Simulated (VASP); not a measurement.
# SnH2 (F-43m) in VASP: relaxation of cell and atoms with PBE

Aim: the relaxation of cell and atoms of SnH2 with PBE.

Program: VASP 6.6.1. These are calculated values, not measurements. Logs are shortened: lines on timing, memory, paths and dates and some standing lists are left out, and cuts for length are marked.

## (1) The cell of the first run

The structure is cubic, space group F-43m (No. 216). The conventional cell has a = 5.707 Å, b = 5.707 Å, c = 5.707 Å, α = 90.00°, β = 90.00°, γ = 90.00°. Sn (site symmetry -43m) has 10 H at 2.47 to 2.85 Å within 3.3 Å. H (site symmetry -43m) has 4 H at 2.47 Å and 6 Sn at 2.85 Å within 3.3 Å. Within 3.3 Å of H (site symmetry -43m) lie 4 Sn at 2.47 Å and 4 H at 2.47 Å.

## (2) Relaxation of cell and atoms, PBE

The input, INCAR:

```
PREC = Accurate
ENCUT = 500
EDIFF = 1E-7
ISMEAR = 0
SIGMA = 0.15
LREAL = F
LASPH = T
NELM = 120
ALGO = Normal
ISIF = 3
LWAVE = F
LCHARG = F
GGA = PE
IBRION = 2
NSW = 36
EDIFFG = -0.08
GGA_COMPAT = F
NELMIN = 4
```

The input, KPOINTS:

```
regular mesh
0
Gamma
  4 4 4
```

The input, POSCAR:

```
SnH2
1.0
    0.0000000000      2.8535253500      2.8535253500
    2.8535253500      0.0000000000      2.8535253500
    2.8535253500      2.8535253500      0.0000000000
Sn H
1 2
Direct
    0.7500000000      0.7500000000      0.7500000000
    0.2500000000      0.2500000000      0.2500000000
    0.5000000000      0.5000000000      0.5000000000
```

Potentials or basis: VASP PAW PBE potentials, release 64 (Sn_d, H).

Run with:

```bash
$ cat potpaw_PBE.64/Sn_d/POTCAR potpaw_PBE.64/H/POTCAR > POTCAR
$ mpirun -np 1 vasp_std > vasp.out
```

OUTCAR:

```text
PREC = Accurate
   ENCUT = 500
   EDIFF = 1E-7
   ISMEAR = 0
   LREAL = F
   LASPH = T
   NELM = 120
   ISIF = 3
   GGA = PE
   IBRION = 2
   NSW = 36
   EDIFFG = -0.08
   NELMIN = 4

 ion  position               nearest neighbor table
   1  0.750  0.750  0.750-
   2  0.250  0.250  0.250-
   3  0.500  0.500  0.500-

  LATTYP: Found a face centered cubic cell.
 ALAT       =     5.7070507000

  Lattice vectors:

 A1 = (   0.0000000000,   2.8535253500,   2.8535253500)
 A2 = (   2.8535253500,   0.0000000000,   2.8535253500)
 A3 = (   2.8535253500,   2.8535253500,   0.0000000000)

Analysis of symmetry for initial positions (statically):
=====================================================================
 Subroutine PRICEL returns:
 Original cell was already a primitive cell.

 Routine SETGRP: Setting up the symmetry group for a
 face centered cubic supercell.

 Subroutine GETGRP returns: Found 24 space group operations
 (whereof 24 operations were pure point group operations)
 out of a pool of 48 trial point group operations.

The static configuration has the point symmetry T_d .

Analysis of symmetry for dynamics (positions and initial velocities):
=====================================================================
 Subroutine PRICEL returns:
 Original cell was already a primitive cell.

 Routine SETGRP: Setting up the symmetry group for a
 face centered cubic supercell.

 Subroutine GETGRP returns: Found 24 space group operations
 (whereof 24 operations were pure point group operations)
 out of a pool of 48 trial point group operations.

The dynamic configuration has the point symmetry T_d .

 Subroutine INISYM returns: Found 24 space group operations
 (whereof 24 operations are pure point group operations),
 and found     1 'primitive' translations

----------------------------------------------------------------------------------------

                                     Primitive cell

  volume of cell :      46.4703

  direct lattice vectors                    reciprocal lattice vectors
     0.000000000  2.853525350  2.853525350    -0.175221853  0.175221853  0.175221853
     2.853525350  0.000000000  2.853525350     0.175221853 -0.175221853  0.175221853
     2.853525350  2.853525350  0.000000000     0.175221853  0.175221853 -0.175221853

  length of vectors
     4.035494251  4.035494251  4.035494251     0.303493152  0.303493152  0.303493152

  position of ions in fractional coordinates (direct lattice)
     0.750000000  0.750000000  0.750000000
     0.250000000  0.250000000  0.250000000
     0.500000000  0.500000000  0.500000000

  ion indices of the primitive-cell ions
   primitive index   ion index
                 1           1
                 2           2
                 3           3

----------------------------------------------------------------------------------------

 KPOINTS: regular mesh

Automatic generation of k-mesh.
 Grid dimensions read from file:
 generate k-points for:    4    4    4

 Generating k-lattice:

  Cartesian coordinates                     Fractional coordinates (reciprocal lattice)
    -0.043805463  0.043805463  0.043805463     0.250000000  0.000000000  0.000000000
     0.043805463 -0.043805463  0.043805463     0.000000000  0.250000000  0.000000000
     0.043805463  0.043805463 -0.043805463     0.000000000  0.000000000  0.250000000

  Length of vectors
     0.075873288  0.075873288  0.075873288

  Shift w.r.t. Gamma in fractional coordinates (k-lattice)
     0.000000000  0.000000000  0.000000000

 Subroutine IBZKPT returns following result:
 ===========================================

 Found      8 irreducible k-points:

 Following reciprocal coordinates:
            Coordinates               Weight
  0.000000  0.000000  0.000000      1.000000
  0.250000  0.000000  0.000000      8.000000
  0.500000  0.000000  0.000000      4.000000
  0.250000  0.250000  0.000000      6.000000
  0.500000  0.250000  0.000000     24.000000
 -0.250000  0.250000  0.000000     12.000000
  0.500000  0.500000  0.000000      3.000000
 -0.250000  0.500000  0.250000      6.000000
   k-points           NKPTS =      8   k-points in BZ     NKDIM =      8   number of bands    NBANDS=     12
   number of dos      NEDOS =    301   number of ions     NIONS =      3
   total plane-waves  NPLWV =  27000
   dimension x,y,z NGX =    30 NGY =   30 NGZ =   30
   dimension x,y,z NGXF=    60 NGYF=   60 NGZF=   60
   ions per type =               1   2
   NGX,Y,Z   is equivalent  to a cutoff of  12.36, 12.36, 12.36 a.u.
   NGXF,Y,Z  is equivalent  to a cutoff of  24.72, 24.72, 24.72 a.u.
 SYSTEM =  unknown system
   PREC   = accura    normal or accurate (medium, high low for compatibility)
   ISTART =      0    job   : 0-new  1-cont  2-samecut
   ICHARG =      2    charge: 1-file 2-atom 10-const
   ISPIN  =      1    spin polarized calculation?
   LNONCOLLINEAR =      F non collinear calculations
   LSORBIT =      F    spin-orbit coupling
   LASPH  =      T    aspherical Exc in radial PAW
   ENCUT  =  500.0 eV  36.75 Ry    6.06 a.u.   7.36  7.36  7.36*2*pi/ulx,y,z
   NELM   =    120;   NELMIN=  4; NELMDL= -5     # of ELM steps
   EDIFF  = 0.1E-06   stopping-criterion for ELM
   LREAL  =      F    real-space projection
   EDIFFG = -.8E-01   stopping-criterion for IOM
   NSW    =     36    number of steps for IOM
   IBRION =      2    ionic relax: 0-MD 1-quasi-New 2-CG
   NFREE  =      1    steps in history (QN), initial steepest desc. (CG)
   ISIF   =      3    stress and relaxation
   ISYM   =      2    0-nonsym 1-usesym 2-fastsym
   POTIM  = 0.5000    time-step for ionic-motion
   TEBEG  =    0.0;   TEEND  =   0.0 temperature during run
   PSTRESS=    0.0 pullay stress
   NELECT =      16.0000    total number of electrons
   NUPDOWN=      -1.0000    fix difference up-down
   EMIN   =  10.00;   EMAX   =-10.00  energy-range for DOS
   EFERMI =   0.00;   METHOD = LEGACY
   ISMEAR =     0;   SIGMA  =   0.15  broadening in eV -4-tet -1-fermi 0-gaus
   EFERMI_NEDOS =   21; number of points for ismear=-14 and -15
   IALGO  =     38    algorithm
   IMIX   =      4    mixing-type and parameters
     AMIX     =   0.40;   BMIX     =  1.00
     AMIX_MAG =   1.60;   BMIX_MAG =  1.00
  volume/ion in A,a.u.               =      15.49       104.53
  Fermi-wavevector in a.u.,A,eV,Ry     =   1.147422  2.168313 17.913114  1.316577
  Thomas-Fermi vector in A             =   2.284102
   LORBIT       =      0    0 simple, 1 ext, 2 COOP (PROOUT), +10 PAW based schemes
   GGA     = PE    functional components
   LHFCALC =     F    Hartree Fock is set to
   AEXX    =    0.0000 exact exchange contribution
   IVDW    =     0    specifies the selected vdW correction
   LEPSILON=     F    determine dielectric tensor
   LRPA    =     F    only Hartree local field effects (RPA)
 conjugate gradient relaxation of ions
 non-spin polarized calculation
 Gauss-broadening in eV      SIGMA  =   0.15
  energy-cutoff  :      500.00
  volume of cell :       46.47
 maximum number of plane-waves:      1243
 NGX is ok and might be reduce to    30
   NGX = 15   NGY = 15   NGZ = 15

--------------------------------------- Ionic step        1  -------------------------------------------

 number of electron      15.9999993 magnetization

 Free energy of the ion-electron system (eV)
  ---------------------------------------------------
  ext. energy  EPLUGINS =         0.00000000
  ---------------------------------------------------
  free energy    TOTEN  =        -8.21245056 eV

  energy without entropy =       -8.20114514  energy(sigma->0) =       -8.20679785

 E-fermi :   4.3196     XC(G=0):  -8.9889

 val. band max:        3.9285365577   @ k =   0.5000   0.0000   0.0000
 cond. band min:       4.3224305901   @ k =   0.2500   0.0000   0.0000
 fundamental gap:      0.3938940324
 Fermi energy:         4.3195972343

 k-point     1 :       0.0000    0.0000    0.0000
  band No.  band energies     occupation
      1     -18.0818      2.00000
      2     -18.0818      2.00000
      3     -18.0818      2.00000
      4     -18.0630      2.00000
      5     -18.0630      2.00000
      6      -5.8759      2.00000
      7       4.6698      0.00096
      8       5.2810      0.00000
      9       7.4498      0.00000
     10       7.4498      0.00000
     11       7.4498      0.00000
     12      11.9690      0.00000
[... 326 lines left out ...]
 POSITION                                       TOTAL-FORCE (eV/Angst)
 -----------------------------------------------------------------------------------
      3.96439      3.96439      3.96439         0.000000      0.000000      0.000000
      1.32146      1.32146      1.32146        -0.000000     -0.000000     -0.000000
      2.64293      2.64293      2.64293        -0.000000     -0.000000     -0.000000
 -----------------------------------------------------------------------------------
    total drift:                                0.000000      0.000000      0.000000

  FREE ENERGIE OF THE ION-ELECTRON SYSTEM (eV)
  ---------------------------------------------------
  free  energy   TOTEN  =        -8.5418025819 eV

  energy  without entropy=       -8.5260824476  energy(sigma->0) =       -8.53394251

--------------------------------------- Ionic step        4  -------------------------------------------

 number of electron      15.9999997 magnetization

 Free energy of the ion-electron system (eV)
  ---------------------------------------------------
  ext. energy  EPLUGINS =         0.00000000
  ---------------------------------------------------
  free energy    TOTEN  =        -8.54765916 eV

  energy without entropy =       -8.53278160  energy(sigma->0) =       -8.54022038

 E-fermi :   7.0155     XC(G=0): -10.1276

 val. band max:        6.6223201923   @ k =   0.5000   0.0000   0.0000
 cond. band min:       7.0369332075   @ k =   0.5000   0.5000   0.0000
 fundamental gap:      0.4146130153
 Fermi energy:         7.0155160911

 k-point     1 :       0.0000    0.0000    0.0000
  band No.  band energies     occupation
      1     -15.3990      2.00000
      2     -15.3990      2.00000
      3     -15.3990      2.00000
      4     -15.3528      2.00000
      5     -15.3528      2.00000
      6      -5.2259      2.00000
      7       7.4687      0.00002
      8       9.0090      0.00000
      9      11.2757      0.00000
     10      11.2757      0.00000
     11      11.2757      0.00000
     12      15.2939      0.00000
[... 125 lines left out ...]
 POSITION                                       TOTAL-FORCE (eV/Angst)
 -----------------------------------------------------------------------------------
      3.91409      3.91409      3.91409        -0.000000      0.000000     -0.000000
      1.30470      1.30470      1.30470         0.000000     -0.000000      0.000000
      2.60939      2.60939      2.60939         0.000000     -0.000000      0.000000
 -----------------------------------------------------------------------------------
    total drift:                                0.000000      0.000000      0.000000

  FREE ENERGIE OF THE ION-ELECTRON SYSTEM (eV)
  ---------------------------------------------------
  free  energy   TOTEN  =        -8.5476591633 eV

  energy  without entropy=       -8.5327816040  energy(sigma->0) =       -8.54022038

 reached required accuracy - stopping structural energy minimisation
```

It took 43 s on 1 thread of Intel Xeon 8259CL, shared host; peak memory 0.17 GiB.

Results:

- Free energy: -8.5477 eV
- Relaxed volume: 11.84 Å³/atom
- Relaxed cell: a = 3.690 Å, b = 3.690 Å, c = 3.690 Å, α = 60.00°, β = 60.00°, γ = 60.00°
- Space group after relaxing (to 0.05 Å): F-43m (No. 216)
- Energy gained by relaxing: 111.7 meV/atom
- Ionic steps: 4
- Pressure after relaxing: 0.3 GPa
- Band gap on the k mesh: zero (band 8 reaches 9.01 eV, above the bottom of band 9 at 4.38 eV)

The path:
```csv
step,energy change (eV),largest force (eV/Å),pressure (GPa),volume (Å³)
1,0.0000,0.0000,-8.17,46.47
2,-0.2244,0.0000,-5.62,41.36
3,-0.3294,0.0000,-1.56,36.92
4,-0.3352,0.0000,0.27,35.53
```

Final structure:
```cif
data_structure
_symmetry_space_group_name_H-M 'P 1'
_symmetry_Int_Tables_number 1
_cell_length_a 3.6902
_cell_length_b 3.6902
_cell_length_c 3.6902
_cell_angle_alpha 60.000
_cell_angle_beta 60.000
_cell_angle_gamma 60.000
_cell_volume 35.53
loop_
_atom_site_label
_atom_site_type_symbol
_atom_site_fract_x
_atom_site_fract_y
_atom_site_fract_z
_atom_site_occupancy
Sn1 Sn 0.75000 0.75000 0.75000 1
H1 H 0.25000 0.25000 0.25000 1
H2 H 0.50000 0.50000 0.50000 1
```

Caveat: the k points lie up to 0.52 Å⁻¹ apart in the final cell; the volume moved by over 15 % at a fixed basis, so the end points are rough; spin-orbit coupling is left out, which moves the levels of the heavy elements.
